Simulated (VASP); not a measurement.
# Ir (Fm-3m) in VASP: notebook

Runs on Ir. Level: PBE. Tasks: single point, relaxation of cell and atoms.

Program: VASP 6.6.1. These are calculated values, not measurements. Logs are shortened: lines on timing, memory, paths and dates and some standing lists are left out, and cuts for length are marked.

### 1 The cell of the first run

The structure is cubic, space group Fm-3m (No. 225). Conventional cell: a = 3.812 Å, b = 3.812 Å, c = 3.812 Å, α = 90.00°, β = 90.00°, γ = 90.00°. Ir (site symmetry m-3m) has 12 Ir at 2.70 Å within 3.6 Å.

### 2 Single point, PBE

Input file INCAR:

```
SYSTEM = Ir
PREC = Accurate
ENCUT = 520
EDIFF = 1E-6
ISMEAR = 0
SIGMA = 0.1
LREAL = .False.
LASPH = .True.
NELM = 100
ALGO = Normal
ISIF = 2
LWAVE = .False.
LCHARG = .False.
GGA = PE
NBANDS = 10
```

Input file KPOINTS:

```
Automatic mesh
0
Gamma
  8 8 8
  0 0 0
```

Input file POSCAR:

```
Ir
1.0
    0.0000000000      1.9057899381      1.9057899381
    1.9057899381      0.0000000000      1.9057899381
    1.9057899381      1.9057899381      0.0000000000
Ir
1
Direct
    0.0000000000      0.0000000000      0.0000000000
```

Potentials or basis: VASP PAW PBE potentials, release 64 (Ir).

Started as:

```
cat potpaw_PBE.64/Ir/POTCAR > POTCAR
mpirun -np 1 vasp_std > vasp.out
```

OUTCAR:

```text
SYSTEM = Ir
   PREC = Accurate
   ENCUT = 520
   EDIFF = 1E-6
   ISMEAR = 0
   LREAL = .False.
   LASPH = .True.
   NELM = 100
   ISIF = 2
   GGA = PE

 ion  position               nearest neighbor table
   1  0.000  0.000  0.000-

  LATTYP: Found a face centered cubic cell.
 ALAT       =     3.8115798762

  Lattice vectors:

 A1 = (   0.0000000000,   1.9057899381,   1.9057899381)
 A2 = (   1.9057899381,   0.0000000000,   1.9057899381)
 A3 = (   1.9057899381,   1.9057899381,   0.0000000000)

Analysis of symmetry for initial positions (statically):
=====================================================================
 Subroutine PRICEL returns:
 Original cell was already a primitive cell.

 Routine SETGRP: Setting up the symmetry group for a
 face centered cubic supercell.

 Subroutine GETGRP returns: Found 48 space group operations
 (whereof 48 operations were pure point group operations)
 out of a pool of 48 trial point group operations.

The static configuration has the point symmetry O_h .

Analysis of symmetry for dynamics (positions and initial velocities):
=====================================================================
 Subroutine PRICEL returns:
 Original cell was already a primitive cell.

 Routine SETGRP: Setting up the symmetry group for a
 face centered cubic supercell.

 Subroutine GETGRP returns: Found 48 space group operations
 (whereof 48 operations were pure point group operations)
 out of a pool of 48 trial point group operations.

The dynamic configuration has the point symmetry O_h .

 Subroutine INISYM returns: Found 48 space group operations
 (whereof 48 operations are pure point group operations),
 and found     1 'primitive' translations

----------------------------------------------------------------------------------------

                                     Primitive cell

  volume of cell :      13.8438

  direct lattice vectors                    reciprocal lattice vectors
     0.000000000  1.905789938  1.905789938    -0.262358401  0.262358401  0.262358401
     1.905789938  0.000000000  1.905789938     0.262358401 -0.262358401  0.262358401
     1.905789938  1.905789938  0.000000000     0.262358401  0.262358401 -0.262358401

  length of vectors
     2.695193977  2.695193977  2.695193977     0.454418080  0.454418080  0.454418080

  position of ions in fractional coordinates (direct lattice)
     0.000000000  0.000000000  0.000000000

  ion indices of the primitive-cell ions
   primitive index   ion index
                 1           1

----------------------------------------------------------------------------------------

 KPOINTS: Automatic mesh

Automatic generation of k-mesh.
 Grid dimensions read from file:
 generate k-points for:    8    8    8

 Generating k-lattice:

  Cartesian coordinates                     Fractional coordinates (reciprocal lattice)
    -0.032794800  0.032794800  0.032794800     0.125000000  0.000000000  0.000000000
     0.032794800 -0.032794800  0.032794800     0.000000000  0.125000000  0.000000000
     0.032794800  0.032794800 -0.032794800     0.000000000  0.000000000  0.125000000

  Length of vectors
     0.056802260  0.056802260  0.056802260

  Shift w.r.t. Gamma in fractional coordinates (k-lattice)
     0.000000000  0.000000000  0.000000000

 Subroutine IBZKPT returns following result:
 ===========================================

 Found     29 irreducible k-points:

 Following reciprocal coordinates:
            Coordinates               Weight
  0.000000  0.000000  0.000000      1.000000
  0.125000  0.000000  0.000000      8.000000
  0.250000  0.000000  0.000000      8.000000
  0.375000  0.000000  0.000000      8.000000
  0.500000  0.000000  0.000000      4.000000
  0.125000  0.125000  0.000000      6.000000
[... 16 lines left out ...]
  0.500000  0.250000  0.125000     48.000000
 -0.375000  0.250000  0.125000     24.000000
 [... further k-points ...]
   k-points           NKPTS =     29   k-points in BZ     NKDIM =     29   number of bands    NBANDS=     10
   number of dos      NEDOS =    301   number of ions     NIONS =      1
   total plane-waves  NPLWV =   8000
   dimension x,y,z NGX =    20 NGY =   20 NGZ =   20
   dimension x,y,z NGXF=    40 NGYF=   40 NGZF=   40
   ions per type =               1
   NGX,Y,Z   is equivalent  to a cutoff of  12.34, 12.34, 12.34 a.u.
   NGXF,Y,Z  is equivalent  to a cutoff of  24.67, 24.67, 24.67 a.u.
 SYSTEM =  Ir
   PREC   = accura    normal or accurate (medium, high low for compatibility)
   ISTART =      0    job   : 0-new  1-cont  2-samecut
   ICHARG =      2    charge: 1-file 2-atom 10-const
   ISPIN  =      1    spin polarized calculation?
   LNONCOLLINEAR =      F non collinear calculations
   LSORBIT =      F    spin-orbit coupling
   LASPH  =      T    aspherical Exc in radial PAW
   ENCUT  =  520.0 eV  38.22 Ry    6.18 a.u.   5.01  5.01  5.01*2*pi/ulx,y,z
   NELM   =    100;   NELMIN=  2; NELMDL= -5     # of ELM steps
   EDIFF  = 0.1E-05   stopping-criterion for ELM
   LREAL  =      F    real-space projection
   EDIFFG = 0.1E-04   stopping-criterion for IOM
   NSW    =      0    number of steps for IOM
   IBRION =     -1    ionic relax: 0-MD 1-quasi-New 2-CG
   NFREE  =      0    steps in history (QN), initial steepest desc. (CG)
   ISIF   =      2    stress and relaxation
   ISYM   =      2    0-nonsym 1-usesym 2-fastsym
   POTIM  = 0.5000    time-step for ionic-motion
   TEBEG  =    0.0;   TEEND  =   0.0 temperature during run
   PSTRESS=    0.0 pullay stress
   NELECT =       9.0000    total number of electrons
   NUPDOWN=      -1.0000    fix difference up-down
   EMIN   =  10.00;   EMAX   =-10.00  energy-range for DOS
   EFERMI =   0.00;   METHOD = LEGACY
   ISMEAR =     0;   SIGMA  =   0.10  broadening in eV -4-tet -1-fermi 0-gaus
   EFERMI_NEDOS =   21; number of points for ismear=-14 and -15
   IALGO  =     38    algorithm
   IMIX   =      4    mixing-type and parameters
     AMIX     =   0.40;   BMIX     =  1.00
     AMIX_MAG =   1.60;   BMIX_MAG =  1.00
  volume/ion in A,a.u.               =      13.84        93.42
  Fermi-wavevector in a.u.,A,eV,Ry     =   1.418199  2.680008 27.365257  2.011290
  Thomas-Fermi vector in A             =   2.539350
   LORBIT       =      0    0 simple, 1 ext, 2 COOP (PROOUT), +10 PAW based schemes
   GGA     = PE    functional components
   LHFCALC =     F    Hartree Fock is set to
   AEXX    =    0.0000 exact exchange contribution
   IVDW    =     0    specifies the selected vdW correction
   LEPSILON=     F    determine dielectric tensor
   LRPA    =     F    only Hartree local field effects (RPA)
 non-spin polarized calculation
 Gauss-broadening in eV      SIGMA  =   0.10
  energy-cutoff  :      520.00
  volume of cell :       13.84
 maximum number of plane-waves:       388
   NGX =  9   NGY =  9   NGZ =  9

 number of electron       9.0000001 magnetization

 Free energy of the ion-electron system (eV)
  ---------------------------------------------------
  ext. energy  EPLUGINS =         0.00000000
  ---------------------------------------------------
  free energy    TOTEN  =        -8.73791330 eV

  energy without entropy =       -8.72959182  energy(sigma->0) =       -8.73375256

 E-fermi :  10.8472     XC(G=0): -14.1165

 val. band max:       10.8012537746   @ k =  -0.3750   0.1250   0.0000
 cond. band min:      10.8705599154   @ k =  -0.3750   0.2500   0.0000
 fundamental gap:      0.0693061408
 Fermi energy:        10.8471983198

 k-point     1 :       0.0000    0.0000    0.0000
  band No.  band energies     occupation
      1      -0.5680      2.00000
      2       6.7715      2.00000
      3       6.7715      2.00000
      4       6.7715      2.00000
      5       9.5670      2.00000
      6       9.5670      2.00000
      7      25.0502      0.00000
      8      30.7908      0.00000
      9      30.7908      0.00000
     10      30.7908      0.00000

 k-point     2 :       0.1250    0.0000    0.0000
  band No.  band energies     occupation
      1       0.1191      2.00000
      2       6.4391      2.00000
      3       7.0442      2.00000
      4       7.0442      2.00000
      5       9.4163      2.00000
      6       9.4163      2.00000
      7      26.1906      0.00000
      8      28.1897      0.00000
      9      31.9402      0.00000
     10      31.9402      0.00000

 k-point     3 :       0.2500    0.0000    0.0000
  band No.  band energies     occupation
      1       1.6757      2.00000
      2       6.2502      2.00000
      3       7.2302      2.00000
      4       7.2302      2.00000
      5       9.7472      2.00000
      6       9.7472      2.00000
      7      24.6707      0.00000
      8      27.6733      0.00000
      9      34.7582      0.00000
     10      34.7605      0.00000

 k-point     4 :       0.3750    0.0000    0.0000
  band No.  band energies     occupation
      1       2.4399      2.00000
      2       6.8675      2.00000
      3       6.8675      2.00000
      4       8.0184      2.00000
      5      11.0050      0.02560
      6      11.0050      0.02560
      7      20.9147      0.00000
      8      25.5997      0.00000
      9      32.4913      0.00000
     10      32.4913      0.00000
[... 222 lines left out ...]
 k-point    22 :       0.3750    0.2500    0.1250
  band No.  band energies     occupation
      1       3.1005      2.00000
      2       5.0659      2.00000
      3       6.6802      2.00000
      4       8.8568      2.00000
      5       8.9272      2.00000
      6      11.6165      0.00000
      7      25.2983      0.00000
      8      28.0723      0.00000
      9      29.5514      0.00000
     10      31.5108      0.00000

 k-point    23 :       0.5000    0.2500    0.1250
  band No.  band energies     occupation
      1       3.9514      2.00000
      2       5.6298      2.00000
      3       6.0440      2.00000
      4       8.4494      2.00000
      5      10.6348      1.99733
      6      13.7532      0.00000
      7      21.2373      0.00000
      8      26.5161      0.00000
      9      27.7427      0.00000
     10      32.5036      0.00000

 k-point    24 :      -0.3750    0.2500    0.1250
  band No.  band energies     occupation
      1       3.9657      2.00000
      2       5.3766      2.00000
      3       7.0646      2.00000
      4       8.1204      2.00000
      5      11.3950      0.00000
      6      16.0703      0.00000
      7      17.6468      0.00000
      8      26.6741      0.00000
      9      26.9523      0.00000
     10      30.7888      0.00000

 [... further k-points ...]
[... 5 lines left out ...]
  --------------------------------------------------------------------------------------
  -------------------------------------------------------------------------------------
  Total        1.7532633      1.7532633      1.7532633     -0.0000000      0.0000000      0.0000000
  in kB      202.9096236    202.9096236    202.9096236     -0.0000000      0.0000000      0.0000000
  external PRESSURE =     202.9096236 kB  Pullay stress =       0.0000000 kB

 VOLUME and BASIS-vectors are now :
 -----------------------------------------------------------------------------
  energy-cutoff  :      520.00
  volume of cell :       13.84
      direct lattice vectors                 reciprocal lattice vectors
     0.000000000  1.905789938  1.905789938    -0.262358401  0.262358401  0.262358401
     1.905789938  0.000000000  1.905789938     0.262358401 -0.262358401  0.262358401
     1.905789938  1.905789938  0.000000000     0.262358401  0.262358401 -0.262358401

 POSITION                                       TOTAL-FORCE (eV/Angst)
 -----------------------------------------------------------------------------------
      0.00000      0.00000      0.00000         0.000000      0.000000      0.000000
 -----------------------------------------------------------------------------------
    total drift:                                0.000000      0.000000     -0.000000

  FREE ENERGIE OF THE ION-ELECTRON SYSTEM (eV)
  ---------------------------------------------------
  free  energy   TOTEN  =        -8.7379133006 eV

  energy  without entropy=       -8.7295918199  energy(sigma->0) =       -8.73375256
```

It took 2.6 s on 1 thread of Intel Xeon 6975P-C (Granite Rapids), shared host; peak memory 0.13 GiB.

Results:

| Property | Result |
| --- | --- |
| Free energy | -8.7379 eV |
| Pressure | 20.3 GPa |

Caveat: spin-orbit coupling is left out, which moves the levels of the heavy elements.

### 3 Single point, PBE

This run uses another cell than the first one, of 14.57 Å³/atom, 1.052 times its volume.

Input file INCAR:

```
PREC = Accurate
ENCUT = 520
EDIFF = 1E-6
ISMEAR = 0
SIGMA = 0.1
LREAL = F
LASPH = T
NELM = 100
ALGO = Fast
ISIF = 2
LWAVE = F
LCHARG = F
GGA = PE
NBANDS = 10
```

Input file KPOINTS:

```
regular mesh
0
Gamma
  8 8 8
```

Input file POSCAR:

```
Ir
1.0
    0.0000000000      1.9384136824      1.9384136824
    1.9384136824      0.0000000000      1.9384136824
    1.9384136824      1.9384136824      0.0000000000
Ir
1
Direct
    0.0000000000      0.0000000000      0.0000000000
```

Potentials or basis: VASP PAW PBE potentials, release 64 (Ir).

Started as:

```
cat potpaw_PBE.64/Ir/POTCAR > POTCAR
mpirun -np 1 vasp_std > vasp.out
```

Wall time 3.1 s (1 thread of Intel Xeon 6975P-C (Granite Rapids), shared host); peak memory 0.12 GiB.

Results (log left out):

- Free energy: -8.7821 eV
- Pressure: 0.1 GPa

Levels at points of the mesh, in eV from the Fermi level:
| k point | band 1 | band 2 | band 3 | band 4 | band 5 | band 6 | band 7 | band 8 | band 9 |
| --- | --- | --- | --- | --- | --- | --- | --- | --- | --- |
| (0.00, 0.00, 0.00) | -10.86 | -3.77 | -3.77 | -3.77 | -1.19 | -1.19 | 14.31 | 19.75 | 19.75 |
| (0.50, 0.00, 0.00) | -7.85 | -3.86 | -3.86 | -0.73 | 0.80 | 0.80 | 6.92 | 13.86 | 19.48 |
| (0.50, 0.50, 0.00) | -7.62 | -7.08 | 0.77 | 1.35 | 1.35 | 1.65 | 10.07 | 11.52 | 11.52 |

Caveat: spin-orbit coupling is left out, which moves the levels of the heavy elements.

(Part 1 of 2 ends here.)
